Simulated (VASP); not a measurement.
**LiF: single point with PBEsol**

The system is LiF.

```
Li F
1.0
     3.06689    0.00000    0.00000
    -1.53344    2.65600    0.00000
     0.00000    0.00000    9.82924
Li F
4 4
Direct
  0.00000 0.00000 0.99923
  0.33333 0.66667 0.24809
  0.66667 0.33333 0.49923
  0.33333 0.66667 0.74809
  0.00000 0.00000 0.18865
  0.33333 0.66667 0.43903
  0.66667 0.33333 0.68865
  0.33333 0.66667 0.93903
```

- Program: VASP 6.6.1
- Task: single point
- Functional: PBEsol
- Potentials or basis: VASP PAW PBE potentials, release 64 (Li_sv, F)
- Cutoff: 520 eV
- k mesh: 9 × 9 × 3
- Occupations: gaussian, width 0.02 eV
- Spin: no spin polarisation
- Dipole correction: no
- Further INCAR settings: ALGO = Normal; EDIFF = 1e-07; NBANDS = 30

```
Band gap on the k mesh : 7.63 eV
```

Levels at points of the mesh, in eV from the valence-band top:
| k point | band 18 | band 19 | band 20 | band 21 | band 22 | band 23 |
| --- | --- | --- | --- | --- | --- | --- |
| (0.00, 0.00, 0.00) | -0.07 | -0.07 | 0.00 | 7.63 | 9.23 | 9.29 |

It took 79 s on 1 thread of Oxide Virtual Turin-like Processor, with other jobs on the host, peak memory 0.17 GiB.

 A k mesh can miss the band edges.
